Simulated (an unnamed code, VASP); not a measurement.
One calculation of CO2, two programs

The input INCAR:

```
PREC = Accurate ; ENCUT = 520
EDIFF = 1E-6 ; ISMEAR = 0
SIGMA = 0.02 ; LREAL = False
LASPH = True ; NELM = 80
ALGO = Normal ; ISIF = 2
LWAVE = False ; LCHARG = False
GGA = PE ; NBANDS = 25
```

The input KPOINTS:

```
Automatic mesh
0
Gamma
  6 6 4
```

File POSCAR:

```
CO2
1.0
    2.5470810215     -2.3074725743      0.1432426872
    2.5470810215      2.3074725743     -0.1432426872
    0.0000000000     -0.3952304946      6.5577961099
C O
2 4
Direct
    0.0058148062      0.0058148062      0.0000000000
    0.5523997505      0.5523997505      0.5000000000
    0.8028095322      0.1815781518      0.8904117261
    0.1815781518      0.8028095322      0.1095882739
    0.6803002022      0.2770975571      0.4088829836
    0.2770975571      0.6803002022      0.5911170164
```

Input for the unnamed code:

```yaml
crystal:
  lattice:
    - [2.5470810215, -2.3074725743, 0.1432426872]
    - [2.5470810215, 2.3074725743, -0.1432426872]
    - [0.0, -0.3952304946, 6.5577961099]
  atoms:
    - { symbol: C, position: [0.0058148062, 0.0058148062, 0.0] }
    - { symbol: C, position: [0.5523997505, 0.5523997505, 0.5] }
    - { symbol: O, position: [0.8028095322, 0.1815781518, 0.8904117261] }
    - { symbol: O, position: [0.1815781518, 0.8028095322, 0.1095882739] }
    - { symbol: O, position: [0.6803002022, 0.2770975571, 0.4088829836] }
    - { symbol: O, position: [0.2770975571, 0.6803002022, 0.5911170164] }
basis:
  ecutwfc: 420
kpoints:
  mp_grid: { grid: [6, 6, 4] }
hamiltonian:
  xc: pbe
scf:
  occupations: { method: gaussian, width: 0.02 }
output:
  forces: true
  stress: true
  eigenvalues: true
  populations: true
```

Alike in both runs: task single point; functional PBE; k mesh 6 × 6 × 4; occupations gaussian, width 0.02 eV; no spin polarisation.

|  | VASP | unnamed code |
| --- | --- | --- |
| version | VASP 6.6.1 | unnamed code |
| potentials or method | VASP PAW PBE potentials, release 64 (C, O) | scalar-relativistic, plane waves, PAW |
| plane-wave cutoff (eV) | 520 | 420 |
| valence electrons in the cell | 32 | 32 |

VASP gave:

| Item | Value |
| --- | --- |
| gap on the k mesh at the Fermi level (eV) | 4.09 |
| least direct gap on the mesh (eV) | 4.75 |
| pressure (GPa) | 14.7 |
| traceless stress, the component that is largest in VASP (GPa) | 29.06 |
| rms of the force components (eV/Å) | 3.758 |

Task: Estimate the unnamed code's values.

Result: gap on the k mesh at the Fermi level (eV): 4.10; least direct gap on the mesh (eV): 4.77; pressure (GPa): 12.6; traceless stress, the component that is largest in VASP (GPa): 28.31; rms of the force components (eV/Å): 3.480.

Atom by atom the forces differ by 0.428 eV/Å (rms over components).

Noted on VASP's run: the standard files for N, O and F lose accuracy on very short bonds.
